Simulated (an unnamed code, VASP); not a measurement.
**One calculation of BiAu, two programs**

```
CELL_PARAMETERS angstrom
2.15388 -2.05659 -0.06104
2.21459 2.11791 -0.00130
-0.24274 0.07511 5.45857
ATOMIC_POSITIONS crystal
Bi 0.00000 0.00000 0.50000
Au 0.00000 0.00000 0.00000
```

Alike in both runs: task single point; functional PBE; k mesh 14 × 14 × 8; occupations gaussian, width 0.1 eV; no spin polarisation.

```csv
,VASP,unnamed code
version,VASP 6.6.1,unnamed code
potentials or method,"VASP PAW PBE potentials, release 64 (Bi_d, Au), cutoff 500 eV","scalar-relativistic, plane waves, PAW"
valence electrons in the cell,26,34
```

|  | VASP | unnamed code | unnamed code less VASP |
| --- | --- | --- | --- |
| gap on the k mesh at the Fermi level (eV) | none | none | - |
| pressure (GPa) | 9.4 | 9.5 | +0.05 |
| traceless stress, the component that is largest in VASP (GPa) | 3.30 | 3.28 | -0.030 |

A gap of «none» marks a metal or a gap that the smearing closes. VASP's potentials hold 26 valence electrons a cell and the unnamed code's 34, so a difference there can come from the potentials and not from the codes.

Spin-orbit coupling is off throughout.

Time and hardware:

|  | VASP | unnamed code |
| --- | --- | --- |
| wall time | not given | 23 s |
| run on | 1 core | 1 thread |
| processor | Intel Xeon 8259CL | not recorded |
| launch command | `mpirun -np 1 vasp_std > vasp.out` | `dft run input.yaml --threads 1 --pin off --max-ram 1331MiB --backend cpu --events-out ev --progress --plain --runs-dir out` |

Each time is that of a single run on a shared host, so it is rough. A run may also have computed things that aren't shown. The unnamed code was a development build. These times show the scale of the cost.
